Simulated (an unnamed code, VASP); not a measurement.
# One calculation of ZrRh3, two programs

```
Zr Rh
1.0
     3.89253    0.00000    0.00000
    -0.07533    3.91343    0.00000
    -0.02484   -0.05683    3.97631
Zr Rh
1 3
Direct
  0.00126 0.98028 0.00938
  0.99195 0.51689 0.53011
  0.49491 0.99845 0.52819
  0.47923 0.50556 0.00736
```

Alike in both runs: task single point; functional LDA; k mesh 4 × 4 × 4; no spin polarisation.

|  | VASP | unnamed code |
| --- | --- | --- |
| version | VASP 6.6.1 | unnamed code |
| potentials or method | VASP PAW LDA potentials, release 64 (Zr_sv, Rh_pv) | plane waves, PAW |
| plane-wave cutoff (eV) | 520 | 420 |
| occupations | fermi-dirac, width 0.1 eV | fermi-dirac |
| valence electrons in the cell | 57 | 63 |

```tsv
	VASP	unnamed code	unnamed code less VASP
gap on the k mesh at the Fermi level (eV)	none	none	-
rms of the force components (eV/Å)	0.603	0.589	-0.0139
```

LDA's correlation is that of Perdew and Zunger in VASP and of Perdew and Wang (1992) in the unnamed code. Atom by atom the forces differ by 0.014 eV/Å (rms over components). A gap of «none» marks a metal or a gap that the smearing closes. VASP's potentials hold 57 valence electrons a cell and the unnamed code's 63, so a difference there can come from the potentials and not from the codes.

The k mesh is coarse, so the values compare programs but aren't converged.
